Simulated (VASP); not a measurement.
Runs of VASP 6.6.1 on Hg. The structure is that of space group R-3m (No. 166), or close to it. The cells are those of the table. 

| task | cell | cutoff (eV) | gap on the mesh (eV) | pressure (GPa) |
| --- | --- | --- | --- | --- |
| single point | a = 3.036 Å, angles 80.5°, 1 atom | 520 | none | 0.4 |
| single point | a = 3.037 Å, angles 74.1°, 1 atom | 520 | none | 1.4 |
| single point | a = 3.011 Å, angles 79.7°, 1 atom | 520 | none | 1.3 |
| single point | a = 3.059 Å, angles 81.3°, 1 atom | 520 | none | (a) |
| relaxation of shape and atoms at fixed volume | relaxed from a = 2.980 Å, angles 79.7°, 1 atom | 600 | none | 1.4 |
| single point | a = 3.084 Å, angles 82.0°, 1 atom | 520 | none | -0.8 |

Alike in all rows: level r2SCAN; potentials or basis VASP PAW PBE potentials, release 64 (Hg); no spin polarisation; k mesh 12 × 12 × 12; smearing gaussian 0.1 eV.

Problem. Fill in the values left out.

Solution. (a) -0.3.

Caveats: the PAW data sets were made with another functional, which shifts forces and pressure a little; spin-orbit coupling is left out, which moves the levels of the heavy elements.

A k mesh can miss the band edges, and the runs leave out spin-orbit coupling on Hg.

A gap of «none» marks levels without a gap at the run's occupations.

Wall times: r2SCAN single point (5 runs), 2.6 to 3.3 min each; r2SCAN cell relaxation, 13 min. They ran on one MPI rank of Intel Xeon 8259CL. Launch command: `mpirun -np 1 vasp_std > vasp.out`. The times give a sense of scale, and aren't a controlled comparison. The hosts were shared with other jobs.
